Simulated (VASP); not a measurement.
Runs of VASP 6.6.1 on BeTe. The structure is that of space group F-43m (No. 216), or close to it. The cells are those of the table. 

| level | cell | k mesh | smearing | gap on the mesh (eV) | pressure (GPa) | largest force (eV/Å) |
| --- | --- | --- | --- | --- | --- | --- |
| r2SCAN | a = 3.995 Å, angles 58.8°, 2 atoms | 8 × 8 × 8 | gaussian 0.01 eV | 2.18 | (c) | - |
| PBE | a = 3.992 Å, angles 58.2°, 2 atoms | 4 × 4 × 4 | gaussian 0.01 eV | 1.69 | 4.0 | - |
| PBE | a = 3.997 Å, angles 59.4°, 2 atoms | 4 × 4 × 4 | gaussian 0.01 eV | 1.91 | 1.8 | - |
| PBE | a = 3.995 Å, angles 58.8°, 2 atoms | 8 × 8 × 8 | fermi-dirac 0.02 eV | 1.82 | (b) | 0.01 |
| r2SCAN | a = 3.997 Å, angles 59.4°, 2 atoms | 8 × 8 × 8 | gaussian 0.01 eV | 2.28 | 1.2 | - |
| PBE | a = 3.992 Å, angles 58.2°, 2 atoms | 8 × 8 × 8 | fermi-dirac 0.02 eV | (a) | 3.5 | 0.01 |
| r2SCAN | a = 3.992 Å, angles 58.2°, 2 atoms | 8 × 8 × 8 | gaussian 0.01 eV | 2.05 | 3.5 | - |
| PBE | a = 3.995 Å, angles 58.8°, 2 atoms | 4 × 4 × 4 | gaussian 0.01 eV | (d) | 2.9 | - |

Alike in all rows: task single point; potentials or basis VASP PAW PBE potentials, release 64 (Be, Te); no spin polarisation; cutoff (eV) 520.

Q: Fill in the values left out.

A: (a) 1.70; (b) 2.4; (c) 2.3; (d) 1.81.

Caveats: some runs use coarse meshes; spin-orbit coupling is left out, which moves the levels of the heavy elements; the PAW data sets were made with another functional, which shifts forces and pressure a little (at least some runs); the cell stands under pressure (at least some runs).

A k mesh can miss the band edges, and the runs leave out spin-orbit coupling on Te.

Wall time of the runs with 2 atoms in the input: PBE single point (5 runs), 7.8 to 18 s each; r2SCAN single point (3 runs), 60 to 76 s each. They ran on one MPI rank of Intel Xeon Platinum 8559C (Emerald Rapids). Launch command: `mpirun -np 1 vasp_std > vasp.out`. The times give a sense of scale, and aren't a controlled comparison. The hosts were shared with other jobs.
